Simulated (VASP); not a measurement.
Crystal: NiGe.

```
Ni Ge
1.0
     2.00806   -4.82077    0.00000
     2.00806    4.82077    0.00000
     0.00000    0.00000    3.41583
Ni Ge
2 2
Cartesian
  2.0081 -3.4838 2.5619
  2.0081 3.4838 0.8540
  2.0081 -0.6181 2.5619
  2.0081 0.6181 0.8540
```

```yaml
Program: VASP 6.6.1
Task: relaxation of cell and atoms
Functional: PBEsol
Potentials_or_basis: VASP PAW PBE potentials, release 64 (Ni, Ge_d)
Cutoff: 600 eV
k_mesh: 6 × 6 × 6
Occupations: gaussian, width 0.1 eV
Spin: no spin polarisation
```

At the start: pressure -1.3 GPa; volume 16.53 Å³/atom.

**Question.** How do energy, volume and symmetry change on relaxing?

**Answer.** Over 23 steps the energy falls by 1129.8 meV/atom and the volume is 12.83 Å³/atom (-22.4 %); space group Cmcm (No. 63, to 0.1 Å) before and after.

The path:
```tsv
step	energy change (eV)	largest force (eV/Å)	pressure (GPa)	volume (Å³)
1	0.0000	6.6883	-1.32	66.13
2	-2.7187	0.6024	-15.76	64.16
3	-2.8121	0.3992	-15.60	63.80
4	-2.8811	0.8915	-14.11	63.01
5	-3.1893	2.5812	14.24	49.98
6	-3.3440	1.8569	0.70	54.19
7	-3.6568	0.8533	6.08	51.19
8	-3.6576	0.7957	6.76	51.00
9	-3.8732	0.7950	-2.33	53.88
10	-3.8968	0.8744	-5.45	55.23
11	-4.0584	1.1071	-2.95	54.16
12	-4.0828	1.2749	-1.00	53.63
13	-4.2432	0.8371	-0.10	52.58
14	-4.3125	0.6612	5.04	50.60
15	-4.3324	0.3873	2.59	51.31
16	-4.4357	0.1627	-2.23	52.55
17	-4.4527	0.0671	-4.70	53.32
18	-4.4950	0.4375	-0.66	51.68
19	-4.4959	0.3860	-1.20	51.88
20	-4.5106	0.2247	0.13	51.35
21	-4.5146	0.0712	1.50	50.87
22	-4.5189	0.0650	-0.33	51.42
23	-4.5190	0.0441	-0.04	51.33
```

Final structure:
```
Ni Ge
1.0
     1.46435   -4.58916    0.00000
     1.46435    4.58916    0.00000
     0.00000    0.00000    3.81909
Ni Ge
2 2
Direct
  0.91299 0.08701 0.75000
  0.08701 0.91299 0.25000
  0.64540 0.35460 0.75000
  0.35460 0.64540 0.25000
```

Caveat: the volume moved by over 15 % at a fixed basis, so the end points are rough; the PAW data sets were made with another functional, which shifts forces and pressure a little; the relaxation stopped at a loose force limit of 0.05 eV/Å, so its end isn't a converged minimum.

Timing: the PBEsol cell relaxation behind this (4 atoms in its input) needed 39 min of wall time on one MPI rank of virtual AMD Turin. Command: `mpirun -np 1 vasp_std > vasp.out`. The host was shared with other jobs, which can slow a run.
